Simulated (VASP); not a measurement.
Input of a VASP 6.6.1 run:

File POSCAR:

```
MgNCl
1.0
    3.9524070000      0.0000000000      0.0000000000
    0.0000000000      3.2707500000      0.0000000000
    0.0000000000      0.0000000000      7.8335360000
Cl N Mg
2 2 2
Direct
    0.0000000000      0.0000000000      0.3300000000
    0.5000000000      0.5000000000      0.6700000000
    0.0000000000      0.0000000000      0.9500000000
    0.5000000000      0.5000000000      0.0500000000
    0.0000000000      0.5000000000      0.1000000000
    0.5000000000      0.0000000000      0.9000000000
```

Contents of INCAR.step1:

```
ALGO = Normal ; EDIFF = 1E-5
ENCUT = 520 ; GGA = PE
GGA_COMPAT = F ; ISIF = 2
ISMEAR = -1 ; LASPH = T
LREAL = F ; LWAVE = T
NBANDS = 23 ; NELM = 120
PREC = Accurate ; SIGMA = 0.0257
```

Contents of INCAR.step2:

```
AEXX = 0.25 ; ALGO = Normal
EDIFF = 1E-6 ; ENCUT = 520
GGA = PE ; GGA_COMPAT = F
ISIF = 2 ; ISMEAR = -1
ISTART = 1 ; LASPH = T
LCHARG = T ; LELF = T
LHFCALC = T ; LREAL = F
LVHAR = T ; LWAVE = F
NBANDS = 23 ; NELM = 120
PREC = Accurate ; PRECFOCK = Normal
SIGMA = 0.0257
```

File KPOINTS:

```
k-points
0
Gamma
  3 3 1
```

Potentials or basis: VASP PAW PBE potentials, release 64 (Cl, N, Mg).

Run with:

```bash
$ cat potpaw_PBE.64/Cl/POTCAR potpaw_PBE.64/N/POTCAR potpaw_PBE.64/Mg/POTCAR > POTCAR
$ cp INCAR.step1 INCAR
$ mpirun -np 1 vasp_std > vasp.out
$ cp INCAR.step2 INCAR
$ mpirun -np 1 vasp_std > vasp.out
```

Estimate the largest force.

2.314 eV/Å.

Estimate the pressure.

9.0 GPa.

Estimate the band gap on the k mesh.

zero (bands 14 and 15 overlap by 0.79 eV).

Forces on the atoms (eV/Å):
```
Cl   0.000  0.000 -0.367
Cl   0.000  0.000  0.367
N    0.000  0.000 -0.357
N    0.000  0.000  0.357
Mg   0.000  0.000  2.314
Mg   0.000  0.000 -2.314
```

Caveat: the k points lie up to 0.80 Å⁻¹ apart, too coarse for converged energies and pressures of a metal; the PAW data sets were made with another functional, which shifts forces and pressure a little.

The PBE0 single point behind this (6 atoms in its input) needed 3.3 min (wall time) on one MPI rank of Intel Xeon Platinum 8259CL (Skylake/Cascade Lake). The host was shared with other jobs, which can slow a run.
